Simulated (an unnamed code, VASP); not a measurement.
**One calculation of In3Cu, two programs**

```
In Cu
1.0
     4.33110    0.00000    0.00000
     0.00000    4.33110    0.00000
     0.00000    0.00000    4.33110
In Cu
3 1
Direct
  0.00000 0.50000 0.50000
  0.50000 0.00000 0.50000
  0.50000 0.50000 0.00000
  0.00000 0.00000 0.00000
```

Alike in both runs: task relaxation of cell and atoms; functional LDA; k mesh 10 × 10 × 10; occupations gaussian, width 0.1 eV; no spin polarisation.

|  | VASP | unnamed code |
| --- | --- | --- |
| version | VASP 6.6.1 | unnamed code |
| potentials or method | VASP PAW LDA potentials, release 64 (In_d, Cu) | scalar-relativistic, plane waves, PAW |
| plane-wave cutoff (eV) | 600 | 520 |
| valence electrons in the cell | 50 | 58 |

The unnamed code gave:

| Property | Result |
| --- | --- |
| gap on the k mesh at the Fermi level, each at its own relaxed structure (eV) | none |
| relaxed volume (Å³/atom) | 20.31 |
| relaxed length of the cell vector where the two differ most in proportion (Å) | 4.331 |

Question: Which values does VASP return?

Answer: gap on the k mesh at the Fermi level, each at its own relaxed structure (eV): none; relaxed volume (Å³/atom): 20.36; relaxed length of the cell vector where the two differ most in proportion (Å): 4.334.

LDA's correlation is that of Perdew and Zunger in VASP and of Perdew and Wang (1992) in the unnamed code. A gap of «none» marks a metal or a gap that the smearing closes. VASP's potentials hold 50 valence electrons a cell and the unnamed code's 58, so a difference there can come from the potentials and not from the codes.

Run times:

|  | VASP | unnamed code |
| --- | --- | --- |
| wall time | not given | 28 s |
| run on | 1 core | 2 threads |
| processor | Intel Xeon 8481C | Arm Neoverse N1 |
| launch command | `mpirun -np 1 vasp_std > vasp.out` | `dft run input.yaml --threads 2 --pin off --max-ram 4096MiB --backend cpu --events-out ev --progress --plain --runs-dir out` |

Each time is that of a single run on a shared host, so it is rough. The unnamed code's time covers its whole relaxation, of 2 steps. The unnamed code was a development build. These times show the scale of the cost.
